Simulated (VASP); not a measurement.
# B16CN16O: single point with PBE

B16CN16O, a slab with vacuum:

```
B N C O
1.0
    10.04000    0.00000    0.00000
    -5.02000    8.69490    0.00000
     0.00000    0.00000   11.00000
B N C O
16 16 1 1
Cartesian
  -0.0018 0.0035 0.8889
  -1.2569 2.1771 0.8888
  -2.5116 4.3507 0.8862
  -3.7660 6.5240 0.8854
  2.5085 0.0030 0.8857
  1.2531 2.1771 0.8887
  -0.0020 4.3508 0.8881
  -1.2568 6.5242 0.8859
  5.0183 0.0030 0.8875
  3.7633 2.1769 0.8876
  2.5080 4.3506 0.8887
  1.2530 6.5243 0.8887
  7.5281 0.0032 0.8892
  6.2734 2.1769 0.8877
  5.0185 4.3505 0.8861
  3.7630 6.5243 0.8889
  1.2532 0.7277 0.8886
  -0.0018 2.9015 0.8888
  -1.2568 5.0752 0.8858
  -2.5117 7.2490 0.8821
  3.7633 0.7278 0.8868
  2.5082 2.9015 0.8884
  1.2532 5.0752 0.8887
  -0.0018 7.2489 0.8874
  6.2733 0.7277 0.8883
  5.0182 2.9014 0.8871
  3.7633 5.0752 0.8888
  2.5082 7.2489 0.8895
  8.7832 0.7277 0.8895
  7.5282 2.9015 0.8877
  6.2732 5.0751 0.8830
  5.0184 7.2488 0.8903
  6.1339 6.6136 4.5694
  5.2766 7.0560 5.1679
```

- Program: VASP 6.6.1
- Task: single point
- Functional: PBE
- Potentials or basis: VASP PAW PBE potentials, release 64 (B, N, C, O)
- Cutoff: 520 eV
- k mesh: 1 × 1 × 1
- Occupations: gaussian, width 0.05 eV
- Spin: no spin polarisation
- Dipole correction: no
- Further INCAR settings: LREAL = Auto; ALGO = Normal; EDIFF = 1e-06; NBANDS = 92; NELMDL = -8

| Property | Result |
| --- | --- |
| Largest force | 0.944 eV/Å |
| Band gap on the k mesh | 4.60 eV |

Forces in eV/Å, atoms in the order of the input:
```
B    0.002 -0.008  0.002
B    0.000 -0.003  0.001
B   -0.006  0.004  0.000
B   -0.004  0.001  0.004
B   -0.001 -0.007  0.000
B    0.001 -0.005  0.001
B   -0.001  0.000  0.000
B   -0.006  0.002  0.000
B   -0.001 -0.001  0.000
B    0.002 -0.001  0.000
B    0.005  0.000  0.001
B    0.003  0.000  0.001
B    0.003 -0.002  0.001
B    0.000  0.001  0.000
B    0.005  0.004  0.000
B    0.008  0.001  0.002
N    0.000  0.005  0.000
N    0.000  0.002  0.000
N    0.003 -0.001 -0.001
N    0.004  0.001 -0.002
N    0.001  0.002  0.000
N   -0.001  0.001  0.000
N   -0.001  0.001  0.000
N    0.001  0.001  0.000
N    0.000  0.001  0.000
N   -0.001 -0.001  0.000
N   -0.004 -0.001  0.000
N   -0.003  0.001 -0.001
N   -0.002  0.004 -0.001
N    0.001 -0.001  0.000
N    0.002 -0.003 -0.002
N   -0.002  0.002 -0.001
C    0.706 -0.368 -0.497
O   -0.714  0.369  0.496
```

Levels at points of the mesh, in eV from the valence-band top:
```csv
k point,band 67,band 68,band 69,band 70,band 71,band 72
"(0.00, 0.00, 0.00)",0.00,0.00,0.00,4.60,4.60,5.50
```

Run time: 5.3 min on 1 thread of Intel Xeon 8481C, on a shared host, peak memory 1 GiB.

Caveat: the k points lie up to 0.72 Å⁻¹ apart; there is no dipole correction, which matters where the two faces differ.
